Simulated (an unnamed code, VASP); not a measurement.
**Pt: VASP beside the unnamed code**

```
Pt
1.0
    -0.19468    1.81049    1.81049
     1.81049   -0.19468    1.81049
     1.81049    1.81049   -0.19468
Pt
1
Direct
  0.00000 0.00000 0.00000
```

Change from the starting cell: equal engineering shear yz, xz and xy -0.1000, equal normal strain along x, y and z -0.0200.

Alike in both runs: task single point; functional LDA; k mesh 20 × 20 × 20; occupations gaussian, width 0.15 eV; no spin polarisation.

|  | VASP | unnamed code |
| --- | --- | --- |
| version | VASP 6.6.1 | unnamed code |
| potentials or method | VASP PAW LDA potentials, release 64 (Pt), cutoff 520 eV | scalar-relativistic, plane waves, PAW |
| valence electrons in the cell | 10 | 18 |

|  | VASP | unnamed code | unnamed code less VASP |
| --- | --- | --- | --- |
| gap on the k mesh at the Fermi level (eV) | none | none | - |
| pressure (GPa) | 35.7 | 34.5 | -1.23 |
| traceless stress, the component that is largest in VASP (GPa) | 13.81 | 13.66 | -0.147 |

LDA's correlation is that of Perdew and Zunger in VASP and of Perdew and Wang (1992) in the unnamed code. A gap of «none» marks a metal or a gap that the smearing closes. Both programs put the cell under a high pressure, so it lies far from rest at this level. VASP's potentials hold 10 valence electrons a cell and the unnamed code's 18, so a difference there can come from the potentials and not from the codes.

Neither program's run includes spin-orbit coupling.

Cost of the runs:

- unnamed code: 3.8 s of wall time on 1 thread of an Intel Xeon 6975P-C (Granite Rapids), started by `dft run input.yaml --threads 1 --pin off --max-ram 2048MiB --backend cpu --events-out ev --progress --plain --runs-dir out`.

Each run was timed once on a host shared with other jobs, which can slow it. A run may also have computed things that aren't shown. The unnamed code was a development build. These times show the scale of the cost.
